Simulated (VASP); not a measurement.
## LiHF2: single point with r2SCAN

Crystal: LiHF2.

```xyz
4
Lattice="2.5475 -1.5349 0.0000 2.5475 1.5349 0.0000 -2.5269 0.0000 4.2015" Properties=species:S:1:pos:R:3 pbc="T T T"
Li    0.0000    0.0000    0.0000
H    -1.2635    0.0000    2.1008
F    -0.8280    0.0000    3.1541
F     3.3461    0.0000    1.0474
```

| Property | Result |
| --- | --- |
| Program | VASP 6.6.1 |
| Task | single point |
| Functional | r2SCAN |
| Potentials or basis | VASP PAW PBE potentials, release 64 (Li_sv, H, F) |
| Cutoff | 830 eV |
| k mesh | 4 × 4 × 3 |
| Occupations | gaussian, width 0.01 eV |
| Spin | no spin polarisation |

The pressure is -2.4 GPa, the largest force is 0.336 eV/Å and the band gap on the k mesh is 9.40 eV.

Forces in eV/Å, atoms in the order of the input:
```
Li  -0.037  0.000  0.017
H   -0.112  0.000  0.005
F   -0.143  0.000 -0.187
F    0.292  0.000  0.166
```

Stress tensor (GPa, compression positive):
```
-2.09  0.00 -2.84
 0.00 -3.09  0.00
-2.84  0.00 -2.05
```

Levels at points of the mesh, in eV from the valence-band top:
```
           k point  band 5  band 6  band 7  band 8  band 9  band 10  band 11  band 12  band 13  band 14
(0.00, 0.00, 0.00)   -0.38   -0.33   -0.19   -0.16    0.00     9.40    13.90    19.06    20.00    20.64
(0.50, 0.00, 0.00)   -2.23   -1.42   -1.06   -0.87   -0.15    14.56    15.36    16.16    18.32    19.36
(0.50, 0.50, 0.00)   -2.51   -1.22   -0.57   -0.51   -0.07    14.13    14.93    16.46    16.72    19.23
```

It took 61 s on 1 thread of Intel Xeon 8259CL, on a shared host, peak memory 0.19 GiB.

Caveat: the k points lie up to 0.63 Å⁻¹ apart; the PAW data sets were made with another functional, which shifts forces and pressure a little.
